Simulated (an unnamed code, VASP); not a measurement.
**One calculation of SnO2, two programs**

```xyz
3
Lattice="3.1889 0.0000 0.0000 -1.5945 2.7617 0.0000 0.0000 0.0000 28.5337" Properties=species:S:1:pos:R:3 pbc="T T T"
Sn    0.0000    0.0000    9.0000
O     0.0000    1.8411    9.9912
O     1.5945    0.9206    8.0088
```

Alike in both runs: task single point; functional HSE06; k mesh 6 × 6 × 1; no spin polarisation.

|  | VASP | unnamed code |
| --- | --- | --- |
| version | VASP 6.6.1 | unnamed code |
| potentials or method | VASP PAW PBE potentials, release 64 (Sn_d, O) | plane waves, PAW |
| plane-wave cutoff (eV) | 520 | 420 |
| occupations | gaussian, width 0.01 eV | fixed |
| valence electrons in the cell | 26 | 26 |

The unnamed code gave:

* gap on the k mesh at the Fermi level (eV): 4.50
* rms of the force components (eV/Å): 0.096

Q: Which values does VASP return?

A: gap on the k mesh at the Fermi level (eV): 4.47; rms of the force components (eV/Å): 0.071.

Atom by atom the forces differ by 0.026 eV/Å (rms over components). The unnamed code's warnings: stress exchange threshold loose, stress scf threshold loose.
